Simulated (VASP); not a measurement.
# GaAs (Imm2) in VASP: single point with r2SCAN

Aim: the single point of GaAs with r2SCAN.

All numbers are computed with VASP 6.6.1; they aren't measurements. Logs are shortened: lines on timing, memory, paths and dates and some standing lists are left out, and cuts for length are marked.

**1. The cell of the first run**

The structure is orthorhombic, space group Imm2 (No. 44). Conventional cell: a = 5.017 Å, b = 5.374 Å, c = 3.108 Å, α = 90.00°, β = 90.00°, γ = 90.00°. Ga (site symmetry mm2) has 6 As at 2.69 to 3.30 Å and 2 Ga at 3.11 Å within 3.5 Å. Within 3.5 Å of As (site symmetry mm2) lie 6 Ga at 2.69 to 3.30 Å and 2 As at 3.11 Å.

**2. Single point, r2SCAN (strained)**

File POSCAR:

```
GaAs
1.0
   -2.5086043565      2.6869697840      1.5541153078
    2.5086043565     -2.6869697840      1.5541153078
    2.5086043565      2.6869697840     -1.5541153078
Ga As
1 1
Direct
    0.6222672923      0.1222672923      0.5000000000
    0.9322117077      0.9322117077      0.0000000000
```

File INCAR.step1:

```
PREC     = Accurate       # precision mode
ENCUT    = 520            # plane-wave cutoff, eV
ISMEAR   = 0              # smearing method
SIGMA    = 0.1            # smearing width, eV
LREAL    = False          # projectors in reciprocal space
LASPH    = True           # aspherical terms in the spheres
NELM     = 100            # most SCF steps
NBANDS   = 16             # bands
GGA      = PE             # functional
ALGO     = Normal         # electronic algorithm
EDIFF    = 1E-4           # SCF threshold, eV
LWAVE    = True           # write WAVECAR
LCHARG   = False          # write CHGCAR
```

File INCAR.step2:

```
PREC     = Accurate       # precision mode
ENCUT    = 520            # plane-wave cutoff, eV
EDIFF    = 1E-6           # SCF threshold, eV
ISMEAR   = 0              # smearing method
SIGMA    = 0.1            # smearing width, eV
LREAL    = False          # projectors in reciprocal space
LASPH    = True           # aspherical terms in the spheres
NELM     = 100            # most SCF steps
ALGO     = Normal         # electronic algorithm
ISIF     = 2              # what is computed and relaxed
LWAVE    = False          # write WAVECAR
LCHARG   = True           # write CHGCAR
METAGGA  = R2SCAN         # meta-GGA
LMIXTAU  = True         
LELF     = True           # ELF
LVHAR    = True         
NBANDS   = 16             # bands
ISTART   = 1
```

File KPOINTS:

```
Automatic mesh
0
Gamma
  16 16 16
```

Potentials or basis: VASP PAW PBE potentials, release 64 (Ga_d, As).

Run with:

```console
> cat potpaw_PBE.64/Ga_d/POTCAR potpaw_PBE.64/As/POTCAR > POTCAR
> cp INCAR.step1 INCAR
> mpirun -np 1 vasp_std > vasp.out
> cp INCAR.step2 INCAR
> mpirun -np 1 vasp_std > vasp.out
```

OUTCAR:

```text
PREC = Accurate
   ENCUT = 520
   EDIFF = 1E-6
   ISMEAR = 0
   LREAL = False
   LASPH = True
   NELM = 100
   ISIF = 2
   METAGGA = R2SCAN
   ISTART = 1

 ion  position               nearest neighbor table
   1  0.622  0.122  0.500-   2 2.69   2 2.69   2 2.75   2 2.75
   2  0.932  0.932  0.000-   1 2.69   1 2.69   1 2.75   1 2.75

  LATTYP: Found a body centered orthorhombic cell.
 ALAT       =     3.1082306156
 B/A-ratio  =     1.6141687453
 C/A-ratio  =     1.7289384967

  Lattice vectors:

 A1 = (   2.5086043565,  -2.6869697840,   1.5541153078)
 A2 = (  -2.5086043565,  -2.6869697840,  -1.5541153078)
 A3 = (   2.5086043565,   2.6869697840,  -1.5541153078)

Analysis of symmetry for initial positions (statically):
=====================================================================
 Subroutine PRICEL returns:
 Original cell was already a primitive cell.

 Routine SETGRP: Setting up the symmetry group for a
 body centered orthorhombic supercell.

 Subroutine GETGRP returns: Found  4 space group operations
 (whereof  4 operations were pure point group operations)
 out of a pool of  8 trial point group operations.

The static configuration has the point symmetry C_2v.

Analysis of symmetry for dynamics (positions and initial velocities):
=====================================================================
 Subroutine PRICEL returns:
 Original cell was already a primitive cell.

 Routine SETGRP: Setting up the symmetry group for a
 body centered orthorhombic supercell.

 Subroutine GETGRP returns: Found  4 space group operations
 (whereof  4 operations were pure point group operations)
 out of a pool of  8 trial point group operations.

The dynamic configuration has the point symmetry C_2v.

 Subroutine INISYM returns: Found  4 space group operations
 (whereof  4 operations are pure point group operations),
 and found     1 'primitive' translations

----------------------------------------------------------------------------------------

                                     Primitive cell

  volume of cell :      41.9023

  direct lattice vectors                    reciprocal lattice vectors
    -2.508604356  2.686969784  1.554115308     0.000000000  0.186083224  0.321726449
     2.508604356 -2.686969784  1.554115308     0.199314012  0.000000000  0.321726449
     2.508604356  2.686969784 -1.554115308     0.199314012  0.186083224  0.000000000

  length of vectors
     3.991012005  3.991012005  3.991012005     0.371665003  0.378462658  0.272677542

  position of ions in fractional coordinates (direct lattice)
     0.622267292  0.122267292  0.500000000
     0.932211708  0.932211708  0.000000000

  ion indices of the primitive-cell ions
   primitive index   ion index
                 1           1
                 2           2

----------------------------------------------------------------------------------------

 KPOINTS: Automatic mesh

Automatic generation of k-mesh.
 Grid dimensions read from file:
 generate k-points for:   16   16   16

 Generating k-lattice:

  Cartesian coordinates                     Fractional coordinates (reciprocal lattice)
     0.000000000  0.011630201  0.020107903     0.062500000  0.000000000  0.000000000
     0.012457126  0.000000000  0.020107903     0.000000000  0.062500000  0.000000000
     0.012457126  0.011630201  0.000000000     0.000000000  0.000000000  0.062500000

  Length of vectors
     0.023229063  0.023653916  0.017042346

  Shift w.r.t. Gamma in fractional coordinates (k-lattice)
     0.000000000  0.000000000  0.000000000

 Subroutine IBZKPT returns following result:
 ===========================================

 Found    621 irreducible k-points:

 Following reciprocal coordinates:
            Coordinates               Weight
  0.000000  0.000000  0.000000      1.000000
  0.062500  0.000000 -0.000000      4.000000
  0.125000  0.000000 -0.000000      4.000000
  0.187500  0.000000  0.000000      4.000000
  0.250000  0.000000 -0.000000      4.000000
  0.312500  0.000000 -0.000000      4.000000
[... 16 lines left out ...]
 -0.187500  0.062500  0.000000      8.000000
 -0.125000  0.062500  0.000000      8.000000
 [... further k-points ...]
   k-points           NKPTS =    621   k-points in BZ     NKDIM =    621   number of bands    NBANDS=     16
   number of dos      NEDOS =    301   number of ions     NIONS =      2
   total plane-waves  NPLWV =  27000
   dimension x,y,z NGX =    30 NGY =   30 NGZ =   30
   dimension x,y,z NGXF=    60 NGYF=   60 NGZF=   60
   ions per type =               1   1
   NGX,Y,Z   is equivalent  to a cutoff of  12.50, 12.50, 12.50 a.u.
   NGXF,Y,Z  is equivalent  to a cutoff of  24.99, 24.99, 24.99 a.u.
 SYSTEM =  unknown system
   PREC   = accura    normal or accurate (medium, high low for compatibility)
   ISTART =      1    job   : 0-new  1-cont  2-samecut
   ICHARG =      0    charge: 1-file 2-atom 10-const
   ISPIN  =      1    spin polarized calculation?
   LNONCOLLINEAR =      F non collinear calculations
   LSORBIT =      F    spin-orbit coupling
   LASPH  =      T    aspherical Exc in radial PAW
   ENCUT  =  520.0 eV  38.22 Ry    6.18 a.u.   7.42  7.42  7.42*2*pi/ulx,y,z
   NELM   =    100;   NELMIN=  2; NELMDL=  0     # of ELM steps
   EDIFF  = 0.1E-05   stopping-criterion for ELM
   LREAL  =      F    real-space projection
   EDIFFG = 0.1E-04   stopping-criterion for IOM
   NSW    =      0    number of steps for IOM
   IBRION =     -1    ionic relax: 0-MD 1-quasi-New 2-CG
   NFREE  =      0    steps in history (QN), initial steepest desc. (CG)
   ISIF   =      2    stress and relaxation
   ISYM   =      2    0-nonsym 1-usesym 2-fastsym
   POTIM  = 0.5000    time-step for ionic-motion
   TEBEG  =    0.0;   TEEND  =   0.0 temperature during run
   PSTRESS=    0.0 pullay stress
   NELECT =      18.0000    total number of electrons
   NUPDOWN=      -1.0000    fix difference up-down
   EMIN   =  10.00;   EMAX   =-10.00  energy-range for DOS
   EFERMI =   0.00;   METHOD = LEGACY
   ISMEAR =     0;   SIGMA  =   0.10  broadening in eV -4-tet -1-fermi 0-gaus
   EFERMI_NEDOS =   21; number of points for ismear=-14 and -15
   IALGO  =     38    algorithm
   IMIX   =      4    mixing-type and parameters
     AMIX     =   0.40;   BMIX     =  1.00
     AMIX_MAG =   1.60;   BMIX_MAG =  1.00
  volume/ion in A,a.u.               =      20.95       141.39
  Fermi-wavevector in a.u.,A,eV,Ry     =   1.235245  2.334274 20.760164  1.525829
  Thomas-Fermi vector in A             =   2.369902
   LORBIT       =      0    0 simple, 1 ext, 2 COOP (PROOUT), +10 PAW based schemes
   METAGGA = R2SCAN    functional components
   LHFCALC =     F    Hartree Fock is set to
   AEXX    =    0.0000 exact exchange contribution
   IVDW    =     0    specifies the selected vdW correction
   LEPSILON=     F    determine dielectric tensor
   LRPA    =     F    only Hartree local field effects (RPA)
 non-spin polarized calculation
 Gauss-broadening in eV      SIGMA  =   0.10
  energy-cutoff  :      520.00
  volume of cell :       41.90
 maximum number of plane-waves:      1149
 NGX is ok and might be reduce to    30
   NGX = 15   NGY = 15   NGZ = 15

 number of electron      17.9999992 magnetization

 Free energy of the ion-electron system (eV)
  ---------------------------------------------------
  ext. energy  EPLUGINS =         0.00000000
  ---------------------------------------------------
  free energy    TOTEN  =       -25.98778686 eV

  energy without entropy =      -25.98448447  energy(sigma->0) =      -25.98613566

 E-fermi :   4.7296     XC(G=0): -11.0269

 val. band max:        4.7212963748   @ k =  -0.3125  -0.1250   0.0625
 cond. band min:       4.7448427048   @ k =   0.1875   0.0000   0.0000
 fundamental gap:      0.0235463299
 Fermi energy:         4.7295937286

 k-point     1 :       0.0000    0.0000    0.0000
  band No.  band energies     occupation
      1     -10.8117      2.00000
      2     -10.6835      2.00000
      3     -10.6776      2.00000
      4     -10.6719      2.00000
      5     -10.6580      2.00000
      6      -8.7080      2.00000
[... 8 lines left out ...]
     15      15.2936      0.00000
     16      16.7840      0.00000

 k-point     2 :       0.0625    0.0000   -0.0000
  band No.  band energies     occupation
      1     -10.8055      2.00000
      2     -10.6846      2.00000
      3     -10.6769      2.00000
      4     -10.6742      2.00000
      5     -10.6604      2.00000
      6      -8.6346      2.00000
[... 8 lines left out ...]
     15      15.7166      0.00000
     16      16.2694      0.00000

 k-point     3 :       0.1250    0.0000   -0.0000
  band No.  band energies     occupation
      1     -10.7878      2.00000
      2     -10.6877      2.00000
      3     -10.6836      2.00000
      4     -10.6721      2.00000
      5     -10.6670      2.00000
      6      -8.4163      2.00000
[... 8 lines left out ...]
     15      14.9951      0.00000
     16      17.0657      0.00000

 k-point     4 :       0.1875    0.0000    0.0000
  band No.  band energies     occupation
      1     -10.7620      2.00000
      2     -10.6960      2.00000
      3     -10.6923      2.00000
      4     -10.6763      2.00000
      5     -10.6665      2.00000
      6      -8.0587      2.00000
[... 8 lines left out ...]
     15      14.0812      0.00000
     16      17.7975      0.00000
[... 324 lines left out ...]
 k-point    22 :      -0.2500    0.0625    0.0000
  band No.  band energies     occupation
      1     -10.7604      2.00000
      2     -10.6976      2.00000
      3     -10.6957      2.00000
      4     -10.6757      2.00000
      5     -10.6634      2.00000
      6      -7.9290      2.00000
[... 8 lines left out ...]
     15      14.4529      0.00000
     16      17.4491      0.00000

 k-point    23 :      -0.1875    0.0625    0.0000
  band No.  band energies     occupation
      1     -10.7861      2.00000
      2     -10.6916      2.00000
      3     -10.6840      2.00000
      4     -10.6699      2.00000
      5     -10.6659      2.00000
      6      -8.3159      2.00000
[... 8 lines left out ...]
     15      15.1766      0.00000
     16      16.9032      0.00000

 k-point    24 :      -0.1250    0.0625    0.0000
  band No.  band energies     occupation
      1     -10.8042      2.00000
      2     -10.6872      2.00000
      3     -10.6767      2.00000
      4     -10.6729      2.00000
      5     -10.6599      2.00000
      6      -8.5661      2.00000
[... 8 lines left out ...]
     15      15.6204      0.00000
     16      16.2027      0.00000

 [... further k-points ...]

------------------------ aborting loop because EDIFF is reached ----------------------------------------

  FORCE on cell =-STRESS in cart. coord.  units (eV):
  Direction    XX          YY          ZZ          XY          YZ          ZX
  --------------------------------------------------------------------------------------
  -------------------------------------------------------------------------------------
  Total       -1.3601140     -2.0339408     -1.4638169      0.0000000      0.0000000      0.0000000
  in kB      -52.0053139    -77.7697524    -55.9704961      0.0000000      0.0000000      0.0000000
  external PRESSURE =     -61.9151875 kB  Pullay stress =       0.0000000 kB

 VOLUME and BASIS-vectors are now :
 -----------------------------------------------------------------------------
  energy-cutoff  :      520.00
  volume of cell :       41.90
      direct lattice vectors                 reciprocal lattice vectors
    -2.508604356  2.686969784  1.554115308     0.000000000  0.186083224  0.321726449
     2.508604356 -2.686969784  1.554115308     0.199314012  0.000000000  0.321726449
     2.508604356  2.686969784 -1.554115308     0.199314012  0.186083224  0.000000000

 POSITION                                       TOTAL-FORCE (eV/Angst)
 -----------------------------------------------------------------------------------
     -0.00000      2.68697      0.38003         0.000000     -0.000000     -0.027312
      0.00000      0.00000      2.89753        -0.000000      0.000000      0.027312
 -----------------------------------------------------------------------------------
    total drift:                               -0.000027     -0.000004     -0.004367

  FREE ENERGIE OF THE ION-ELECTRON SYSTEM (eV)
  ---------------------------------------------------
  free  energy   TOTEN  =       -25.9877868595 eV

  energy  without entropy=      -25.9844844680  energy(sigma->0) =      -25.98613566
```

It took 32 min on 1 thread of Intel Xeon Platinum 8259CL at 2.50GHz (Skylake/Cascade Lake), shared host; peak memory 0.53 GiB.

What came out:

```yaml
Free_energy: -25.9878 eV
Pressure: -6.2 GPa
Largest_force: 0.027 eV/Å
Band_gap_on_the_k_mesh: zero (band 9 reaches 6.93 eV, above the bottom of band 10 at 1.92 eV)
```

Forces on the atoms (eV/Å):
```
Ga   0.000  0.000 -0.027
As   0.000  0.000  0.027
```

Caveat: the cell differs from its parent crystal (strained); the PAW data sets were made with another functional, which shifts forces and pressure a little.
